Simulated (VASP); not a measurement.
Nb3B5: single point with PBE

The system is Nb3B5.

```xyz
8
Lattice="4.7826 0.0000 0.0000 0.0000 4.7826 0.0000 0.0000 0.0000 4.7826" Properties=species:S:1:pos:R:3 pbc="T T T"
Nb    2.3913    0.0000    0.0000
Nb    0.0000    2.3913    0.0000
Nb    0.0000    0.0000    2.3913
B     3.4072    3.4072    3.4072
B     1.3755    1.3755    3.4072
B     1.3755    3.4072    1.3755
B     3.4072    1.3755    1.3755
B     2.3913    2.3913    2.3913
```

The cell was generated, and may not be a known phase.

| Quantity | Value |
| --- | --- |
| Program | VASP 6.6.1 |
| Task | single point |
| Functional | PBE |
| Potentials or basis | VASP PAW PBE potentials, release 64 (Nb_sv, B) |
| Cutoff | 500 eV |
| k mesh | 4 × 4 × 4 |
| Occupations | gaussian, width 0.2 eV |
| Spin | no spin polarisation |

| Quantity | Value |
| --- | --- |
| Pressure | 0.1 GPa |
| Largest force | 0.020 eV/Å |
| Band gap on the k mesh | zero (bands 27 and 28 overlap by 2.02 eV) |

Forces on the atoms (eV/Å):
```
Nb   0.000  0.000  0.000
Nb   0.000  0.000  0.000
Nb   0.000  0.000  0.000
B   -0.012 -0.012 -0.012
B    0.012  0.012 -0.012
B    0.012 -0.012  0.012
B   -0.012  0.012  0.012
B    0.000  0.000  0.000
```

Levels at points of the mesh, in eV from the Fermi level:
| k point | band 23 | band 24 | band 25 | band 26 | band 27 | band 28 | band 29 | band 30 |
| --- | --- | --- | --- | --- | --- | --- | --- | --- |
| (0.00, 0.00, 0.00) | -1.30 | -1.30 | -1.30 | -0.86 | 1.54 | 1.54 | 1.54 | 1.91 |
| (0.50, 0.00, 0.00) | -2.06 | -0.78 | -0.45 | -0.45 | 0.11 | 0.11 | 0.15 | 0.69 |
| (0.50, 0.50, 0.00) | -1.40 | -1.06 | -0.97 | -0.10 | -0.10 | -0.06 | 0.91 | 1.19 |
| (0.50, 0.50, 0.50) | -1.21 | -1.11 | -1.11 | -0.48 | -0.48 | -0.48 | 0.52 | 2.60 |

Wall time 41 s on 1 thread of Intel Xeon 8481C, on a shared host, peak memory 0.21 GiB.
